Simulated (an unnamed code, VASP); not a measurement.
**Pt in VASP and in the unnamed code**

```
Pt
1.0
     0.00000    1.85858    1.85858
     1.85858    0.00000    1.85858
     1.85858    1.85858    0.00000
Pt
1
Direct
  0.00000 0.00000 0.00000
```

Alike in both runs: task relaxation of cell and atoms; functional PBE; k mesh 17 × 17 × 17; occupations fermi-dirac, width 0.05 eV; no spin polarisation.

```csv
,VASP,unnamed code
version,VASP 6.6.1,unnamed code
potentials or method,"VASP PAW PBE potentials, release 64 (Pt)","PAW with the unnamed code's earlier generated frozen-core files (soft_1), scalar-relativistic"
plane-wave cutoff (eV),600,420
valence electrons in the cell,10,18
```

The unnamed code gave:

```
relaxed volume (Å³/atom)                                     : 15.64
relaxed cell length with the largest relative difference (Å) : 2.807
```

Which values does VASP return?

Relaxed volume (Å³/atom): 15.62; relaxed cell length with the largest relative difference (Å): 2.806.

VASP's potentials hold 10 valence electrons a cell and the unnamed code's 18, so a difference there can come from the potentials and not from the codes.

Neither program's run includes spin-orbit coupling. Noted on VASP's run: the volume moved by over 15 %.

Run times:

|  | VASP | unnamed code |
| --- | --- | --- |
| wall time | not given | 11 s |
| run on | 1 core | 1 thread |
| processor | Intel Xeon 8259CL | Arm Neoverse V1 |
| launch command | `mpirun -np 1 vasp_std > vasp.out` | `dft run input.yaml --threads 1 --pin off --max-ram 2048MiB --backend cpu --events-out ev --progress --plain --runs-dir out` |

Each run was timed once on a shared host, so it is rough. The unnamed code's time covers its whole relaxation, of 8 steps. The unnamed code was a development build.
